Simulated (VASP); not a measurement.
Wanted: the native input for a VASP 6.6.1 run.

* Task: relaxation of cell and atoms
* Functional: PBE
* Potentials or basis: VASP PAW PBE potentials, release 64 (Sn_d, S)
* Cutoff: 520 eV
* k mesh: 4 × 8 × 6
* Occupations: gaussian, width 0.02 eV
* Spin: no spin polarisation
* Dipole correction: no
* Second try: timeout
* Further INCAR settings: ALGO = Normal; EDIFF = 1e-07; IBRION = 2; EDIFFG = -0.005; NSW = 100; ISIF = 3

The structure of SnS lies in POSCAR:

```
SnS
1.0
   11.2000000000      0.0000000000      0.0000000000
    0.0000000000      3.9870000000      0.0000000000
    0.0000000000      0.0000000000      4.3340000000
Sn S
4 4
Direct
    0.1194000000      0.2500000000      0.1198000000
    0.3806000000      0.7500000000      0.6198000000
    0.6194000000      0.2500000000      0.3802000000
    0.8806000000      0.7500000000      0.8802000000
    0.8508000000      0.2500000000      0.4793000000
    0.6492000000      0.7500000000      0.9793000000
    0.3508000000      0.2500000000      0.0207000000
    0.1492000000      0.7500000000      0.5207000000
```

These files were run (other wordings do the same):

INCAR

```
ALGO     = Normal         # electronic algorithm
EDIFF    = 1E-7           # SCF threshold, eV
EDIFFG   = -0.005         # ionic threshold
ENCUT    = 520            # plane-wave cutoff, eV
GGA      = PE             # functional
GGA_COMPAT= F            
IBRION   = 2              # ionic algorithm
ISIF     = 3              # what is computed and relaxed
ISMEAR   = 0              # smearing method
KPAR     = 8            
LASPH    = T              # aspherical terms in the spheres
LCHARG   = F              # write CHGCAR
LREAL    = F              # projectors in reciprocal space
LWAVE    = F              # write WAVECAR
NELM     = 120            # most SCF steps
NELMIN   = 4            
NSW      = 100            # ionic steps
PREC     = Accurate       # precision mode
SIGMA    = 0.02           # smearing width, eV
```

KPOINTS

```
k-points
0
Gamma
  4 8 6
```

Potentials or basis: VASP PAW PBE potentials, release 64 (Sn_d, S).

Run with:

```sh
$ cat potpaw_PBE.64/Sn_d/POTCAR potpaw_PBE.64/S/POTCAR > POTCAR
$ mpirun -np 8 vasp_std > vasp.out
```

Results of the run:

```yaml
Relaxed_volume: 25.57 Å³/atom
Relaxed_cell: a = 11.435 Å, b = 4.026 Å, c = 4.444 Å, α = 90.00°, β = 90.00°, γ = 90.00°
Space_group_after_relaxing_to_0.1_Å: Pnma (No. 62)
Energy_gained_by_relaxing: 7.5 meV/atom
Ionic_steps: 25
Pressure_after_relaxing: 0.0 GPa
Largest_force_after_relaxing: 0.005 eV/Å
Band_gap_on_the_k_mesh: 1.04 eV (least direct gap 1.32 eV)
```

Caveat: spin-orbit coupling is left out, which moves the levels of the heavy elements.

It took 16 min on 8 MPI ranks on Intel(R) Xeon(R) Platinum 8488C (Sapphire Rapids), on a shared host, peak memory 0.61 GiB a rank.
